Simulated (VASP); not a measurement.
# InP (F-43m) in VASP: a series of runs, part 2 of 2

VASP 6.6.1. The steps go on from the part before.

### Step 3. Relaxation of cell and atoms, PBE

File INCAR:

```
SYSTEM = InP
ALGO     = Normal         ! electronic algorithm
EDIFF    = 1E-7           ! SCF threshold, eV
EDIFFG   = -0.002         ! ionic threshold
ENCUT    = 500            ! plane-wave cutoff, eV
GGA      = PE             ! functional
GGA_COMPAT= .False.      
IBRION   = 2              ! ionic algorithm
ISIF     = 3              ! what is computed and relaxed
ISMEAR   = 0              ! smearing method
LASPH    = .True.         ! aspherical terms in the spheres
LCHARG   = .False.        ! write CHGCAR
LREAL    = .False.        ! projectors in reciprocal space
LWAVE    = .False.        ! write WAVECAR
NELM     = 120            ! most SCF steps
NELMIN   = 4            
NSW      = 100            ! ionic steps
PREC     = Accurate       ! precision mode
SIGMA    = 0.02           ! smearing width, eV
```

File KPOINTS:

```
k-points
0
Gamma
  10 10 10
  0 0 0
```

File POSCAR:

```
InP
1.0
    0.0000000000      2.9799785036      2.9799785036
    2.9799785036      0.0000000000      2.9799785036
    2.9799785036      2.9799785036      0.0000000000
In P
1 1
Direct
    0.0000000000      0.0000000000      0.0000000000
    0.2500000000      0.2500000000      0.2500000000
```

Potentials or basis: VASP PAW PBE potentials, release 64 (In_d, P).

Started as:

```
$ cat potpaw_PBE.64/In_d/POTCAR potpaw_PBE.64/P/POTCAR > POTCAR
$ mpirun -np 1 vasp_std > vasp.out
```

OUTCAR:

```text
SYSTEM = InP
   EDIFF = 1E-7
   EDIFFG = -0.002
   ENCUT = 500
   GGA = PE
   IBRION = 2
   ISIF = 3
   ISMEAR = 0
   LASPH = .True.
   LREAL = .False.
   NELM = 120
   NELMIN = 4
   NSW = 100
   PREC = Accurate

 ion  position               nearest neighbor table
   1  0.000  0.000  0.000-   2 2.58   2 2.58   2 2.58   2 2.58
   2  0.250  0.250  0.250-   1 2.58   1 2.58   1 2.58   1 2.58

  LATTYP: Found a face centered cubic cell.
 ALAT       =     5.9599570072

  Lattice vectors:

 A1 = (   0.0000000000,   2.9799785036,   2.9799785036)
 A2 = (   2.9799785036,   0.0000000000,   2.9799785036)
 A3 = (   2.9799785036,   2.9799785036,   0.0000000000)

Analysis of symmetry for initial positions (statically):
=====================================================================
 Subroutine PRICEL returns:
 Original cell was already a primitive cell.

 Routine SETGRP: Setting up the symmetry group for a
 face centered cubic supercell.

 Subroutine GETGRP returns: Found 24 space group operations
 (whereof 24 operations were pure point group operations)
 out of a pool of 48 trial point group operations.

The static configuration has the point symmetry T_d .

Analysis of symmetry for dynamics (positions and initial velocities):
=====================================================================
 Subroutine PRICEL returns:
 Original cell was already a primitive cell.

 Routine SETGRP: Setting up the symmetry group for a
 face centered cubic supercell.

 Subroutine GETGRP returns: Found 24 space group operations
 (whereof 24 operations were pure point group operations)
 out of a pool of 48 trial point group operations.

The dynamic configuration has the point symmetry T_d .

 Subroutine INISYM returns: Found 24 space group operations
 (whereof 24 operations are pure point group operations),
 and found     1 'primitive' translations

----------------------------------------------------------------------------------------

                                     Primitive cell

  volume of cell :      52.9260

  direct lattice vectors                    reciprocal lattice vectors
     0.000000000  2.979978504  2.979978504    -0.167786445  0.167786445  0.167786445
     2.979978504  0.000000000  2.979978504     0.167786445 -0.167786445  0.167786445
     2.979978504  2.979978504  0.000000000     0.167786445  0.167786445 -0.167786445

  length of vectors
     4.214326015  4.214326015  4.214326015     0.290614648  0.290614648  0.290614648

  position of ions in fractional coordinates (direct lattice)
     0.000000000  0.000000000  0.000000000
     0.250000000  0.250000000  0.250000000

  ion indices of the primitive-cell ions
   primitive index   ion index
                 1           1
                 2           2

----------------------------------------------------------------------------------------

 KPOINTS: k-points

Automatic generation of k-mesh.
 Grid dimensions read from file:
 generate k-points for:   10   10   10

 Generating k-lattice:

  Cartesian coordinates                     Fractional coordinates (reciprocal lattice)
    -0.016778645  0.016778645  0.016778645     0.100000000  0.000000000  0.000000000
[... 51 lines left out ...]
   ISTART =      0    job   : 0-new  1-cont  2-samecut
   ICHARG =      2    charge: 1-file 2-atom 10-const
   ISPIN  =      1    spin polarized calculation?
   LNONCOLLINEAR =      F non collinear calculations
   LSORBIT =      F    spin-orbit coupling
   LASPH  =      T    aspherical Exc in radial PAW
   ENCUT  =  500.0 eV  36.75 Ry    6.06 a.u.   7.68  7.68  7.68*2*pi/ulx,y,z
   NELM   =    120;   NELMIN=  4; NELMDL= -5     # of ELM steps
   EDIFF  = 0.1E-06   stopping-criterion for ELM
   LREAL  =      F    real-space projection
   EDIFFG = -.2E-02   stopping-criterion for IOM
   NSW    =    100    number of steps for IOM
   IBRION =      2    ionic relax: 0-MD 1-quasi-New 2-CG
   NFREE  =      1    steps in history (QN), initial steepest desc. (CG)
   ISIF   =      3    stress and relaxation
   ISYM   =      2    0-nonsym 1-usesym 2-fastsym
   POTIM  = 0.5000    time-step for ionic-motion
   TEBEG  =    0.0;   TEEND  =   0.0 temperature during run
   PSTRESS=    0.0 pullay stress
   NELECT =      18.0000    total number of electrons
   NUPDOWN=      -1.0000    fix difference up-down
   EMIN   =  10.00;   EMAX   =-10.00  energy-range for DOS
   EFERMI =   0.00;   METHOD = LEGACY
   ISMEAR =     0;   SIGMA  =   0.02  broadening in eV -4-tet -1-fermi 0-gaus
   EFERMI_NEDOS =   21; number of points for ismear=-14 and -15
   IALGO  =     38    algorithm
   IMIX   =      4    mixing-type and parameters
     AMIX     =   0.40;   BMIX     =  1.00
     AMIX_MAG =   1.60;   BMIX_MAG =  1.00
  volume/ion in A,a.u.               =      26.46       178.58
  Fermi-wavevector in a.u.,A,eV,Ry     =   1.142727  2.159441 17.766832  1.305825
  Thomas-Fermi vector in A             =   2.279424
   LORBIT       =      0    0 simple, 1 ext, 2 COOP (PROOUT), +10 PAW based schemes
   GGA     = PE    functional components
   LHFCALC =     F    Hartree Fock is set to
   AEXX    =    0.0000 exact exchange contribution
   IVDW    =     0    specifies the selected vdW correction
   LEPSILON=     F    determine dielectric tensor
   LRPA    =     F    only Hartree local field effects (RPA)
 conjugate gradient relaxation of ions
 non-spin polarized calculation
 Gauss-broadening in eV      SIGMA  =   0.02
  energy-cutoff  :      500.00
  volume of cell :       52.93
 maximum number of plane-waves:      1363
   NGX = 15   NGY = 15   NGZ = 15

--------------------------------------- Ionic step        1  -------------------------------------------

 number of electron      18.0000005 magnetization

 Free energy of the ion-electron system (eV)
  ---------------------------------------------------
  ext. energy  EPLUGINS =         0.00000000
  ---------------------------------------------------
  free energy    TOTEN  =        -8.40804532 eV

  energy without entropy =       -8.40804532  energy(sigma->0) =       -8.40804532

------------------------ aborting loop because EDIFF is reached ----------------------------------------

  FORCE on cell =-STRESS in cart. coord.  units (eV):
  Direction    XX          YY          ZZ          XY          YZ          ZX
  --------------------------------------------------------------------------------------
  -------------------------------------------------------------------------------------
  Total       -0.0179597     -0.0179597     -0.0179597      0.0000000      0.0000000     -0.0000000
  in kB       -0.5436758     -0.5436758     -0.5436758      0.0000000      0.0000000     -0.0000000
  external PRESSURE =      -0.5436758 kB  Pullay stress =       0.0000000 kB
[... 59 lines left out ...]
--------------------------------------- Ionic step        3  -------------------------------------------

 number of electron      18.0000005 magnetization

 Free energy of the ion-electron system (eV)
  ---------------------------------------------------
  ext. energy  EPLUGINS =         0.00000000
  ---------------------------------------------------
  free energy    TOTEN  =        -8.40805563 eV

  energy without entropy =       -8.40805563  energy(sigma->0) =       -8.40805563

 E-fermi :   4.7646     XC(G=0):  -9.0666

 val. band max:        4.6647886681   @ k =   0.0000   0.0000   0.0000
 cond. band min:       5.1084745764   @ k =   0.0000   0.0000   0.0000
 fundamental gap:      0.4436859083
 Fermi energy:         4.7646475865

 k-point     1 :       0.0000    0.0000    0.0000
  band No.  band energies     occupation
      1      -9.4312      2.00000
      2      -9.4312      2.00000
      3      -9.4312      2.00000
      4      -9.3023      2.00000
      5      -9.3023      2.00000
      6      -6.5270      2.00000
      7       4.6648      2.00000
      8       4.6648      2.00000
      9       4.6648      2.00000
     10       5.1085      0.00000
     11       8.7545      0.00000
     12       8.7545      0.00000
     13       8.7545      0.00000
[... 354 lines left out ...]
  band No.  band energies     occupation
      1      -9.5559      2.00000
      2      -9.3667      2.00000
      3      -9.3640      2.00000
      4      -9.3307      2.00000
      5      -9.2798      2.00000
      6      -4.9914      2.00000
      7       0.0513      2.00000
      8       2.6319      2.00000
      9       2.8801      2.00000
     10       6.9628      0.00000
     11       7.6501      0.00000
     12      11.3747      0.00000
     13      12.0114      0.00000

 [... further k-points ...]

------------------------ aborting loop because EDIFF is reached ----------------------------------------

  FORCE on cell =-STRESS in cart. coord.  units (eV):
  Direction    XX          YY          ZZ          XY          YZ          ZX
  --------------------------------------------------------------------------------------
  -------------------------------------------------------------------------------------
  Total        0.0008915      0.0008915      0.0008915      0.0000000      0.0000000      0.0000000
  in kB        0.0270162      0.0270162      0.0270162      0.0000000      0.0000000      0.0000000
  external PRESSURE =       0.0270162 kB  Pullay stress =       0.0000000 kB
[... 17 lines left out ...]
  FREE ENERGIE OF THE ION-ELECTRON SYSTEM (eV)
  ---------------------------------------------------
  free  energy   TOTEN  =        -8.4080556330 eV

  energy  without entropy=       -8.4080556330  energy(sigma->0) =       -8.40805563

 reached required accuracy - stopping structural energy minimisation
```

It took 49 s on 1 thread of Intel Xeon 8481C, shared host; peak memory 0.2 GiB.

What came out:

| Item | Value |
| --- | --- |
| Free energy | -8.4081 eV |
| Relaxed volume | 26.44 Å³/atom |
| Relaxed cell | a = 4.213 Å, b = 4.213 Å, c = 4.213 Å, α = 60.00°, β = 60.00°, γ = 60.00° |
| Space group after relaxing (to 0.1 Å) | F-43m (No. 216) |
| Energy gained by relaxing | 0.0 meV/atom |
| Ionic steps | 3 |
| Pressure after relaxing | 0.0 GPa |
| Band gap on the k mesh | 0.44 eV |

Final structure:
```yaml
crystal:
  lattice:
    - [0.00000, 2.97895, 2.97895]
    - [2.97895, 0.00000, 2.97895]
    - [2.97895, 2.97895, 0.00000]
  atoms:
    - { symbol: In, position: [0.00000, 0.00000, 0.00000] }
    - { symbol: P, position: [0.25000, 0.25000, 0.25000] }
```

Levels at points of the mesh, in eV from the valence-band top:
| k point | band 6 | band 7 | band 8 | band 9 | band 10 | band 11 | band 12 | band 13 |
| --- | --- | --- | --- | --- | --- | --- | --- | --- |
| (0.00, 0.00, 0.00) | -11.19 | 0.00 | 0.00 | 0.00 | 0.44 | 4.09 | 4.09 | 4.09 |
| (0.50, 0.00, 0.00) | -9.62 | -5.48 | -0.90 | -0.90 | 1.38 | 4.80 | 4.80 | 6.99 |
| (0.50, 0.50, 0.00) | -9.03 | -5.54 | -2.16 | -2.16 | 1.85 | 2.26 | 8.91 | 9.27 |

Caveat: semilocal functionals underestimate gaps, and a narrow one can read as zero; spin-orbit coupling is left out, which moves the levels of the heavy elements.
